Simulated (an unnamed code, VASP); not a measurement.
Co in VASP and in the unnamed code

```
CELL_PARAMETERS angstrom
2.49226 0.00000 0.00000
-1.24613 2.15836 0.00000
0.00000 0.00000 4.03375
ATOMIC_POSITIONS crystal
Co 0.00000 0.00000 0.00000
Co 0.33333 0.66667 0.50000
```

Alike in both runs: functional PBE; k mesh 18 × 18 × 10; occupations gaussian, width 0.1 eV; collinear spin.

The unnamed code relaxed the structure, and its values are those at the end. VASP's run is a single point on that final structure, the one shown.

|  | VASP | unnamed code |
| --- | --- | --- |
| version | VASP 6.6.1 | unnamed code |
| potentials or method | VASP PAW PBE potentials, release 64 (Co) | scalar-relativistic, plane waves, PAW |
| plane-wave cutoff (eV) | 520 | 420 |
| valence electrons in the cell | 18 | 34 |

The unnamed code gave:

| Item | Value |
| --- | --- |
| gap on the k mesh at the Fermi level (eV) | none |
| pressure (GPa) | 0.0 |
| net moment per atom (μB) | 1.60 |
| size of the moment on the site where the two differ most (μB) | 1.68 |

Which values does VASP return?

gap on the k mesh at the Fermi level (eV): none; pressure (GPa): -0.7; net moment per atom (μB): 1.59; size of the moment on the site where the two differ most (μB): 1.61.

Site moments also hang on the region over which each program counts them. A gap of «none» marks a metal or a gap that the smearing closes. With one functional, cell and mesh, what is left measures potentials, basis and numerics. VASP's potentials hold 18 valence electrons a cell and the unnamed code's 34, so a difference there can come from the potentials and not from the codes.

Run times:

|  | VASP | unnamed code |
| --- | --- | --- |
| wall time | not given | 73 s |
| run on | 1 core | 2 threads |
| processor | Intel Xeon 6975P-C (Granite Rapids) | Arm Neoverse N1 |
| launch command | `mpirun -np 1 vasp_std > vasp.out` | `dft run input.yaml --threads 2 --pin off --max-ram 4096MiB --backend cpu --events-out ev --progress --plain --runs-dir out` |

Each run was timed once on a shared host, so it is rough. The unnamed code's time covers its whole relaxation, of 5 steps. The unnamed code was a development build.
